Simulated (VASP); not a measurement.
Here is a VASP 6.6.1 calculation.

The input INCAR:

```
PREC = Accurate
ENCUT = 520
EDIFF = 1E-6
ISMEAR = 0
SIGMA = 0.1
LREAL = False
LASPH = True
NELM = 80
ALGO = Fast
ISIF = 2
LWAVE = False
LCHARG = False
GGA = PE
NBANDS = 26
```

File KPOINTS:

```
regular mesh
0
Gamma
  10 10 10
```

File POSCAR:

```
Ca3H4
1.0
   -3.0388243205      3.0388243205      3.0388243205
    3.0388243205     -3.0388243205      3.0388243205
    3.0388243205      3.0388243205     -3.0388243205
Ca H
3 4
Direct
    0.0000000000      0.5000000000      0.5000000000
    0.5000000000      0.0000000000      0.5000000000
    0.5000000000      0.5000000000      0.0000000000
    0.5000000000      0.5000000000      0.5000000000
    0.0000000000      0.0000000000      0.5000000000
    0.0000000000      0.5000000000      0.0000000000
    0.5000000000      0.0000000000      0.0000000000
```

Potentials or basis: VASP PAW PBE potentials, release 64 (Ca_sv, H).

Command:

```bash
$ cat potpaw_PBE.64/Ca_sv/POTCAR potpaw_PBE.64/H/POTCAR > POTCAR
$ mpirun -np 1 vasp_std > vasp.out
```

Q: Estimate the pressure.

A: 0.0 GPa.

Q: Predict the band gap on the k mesh.

A: Zero (bands 17 and 18 overlap by 2.51 eV).

The PBE single point behind this (7 atoms in its input) took 5.2 min (wall time) on one MPI rank of virtual AMD Turin. The host was shared, so the time is rough.
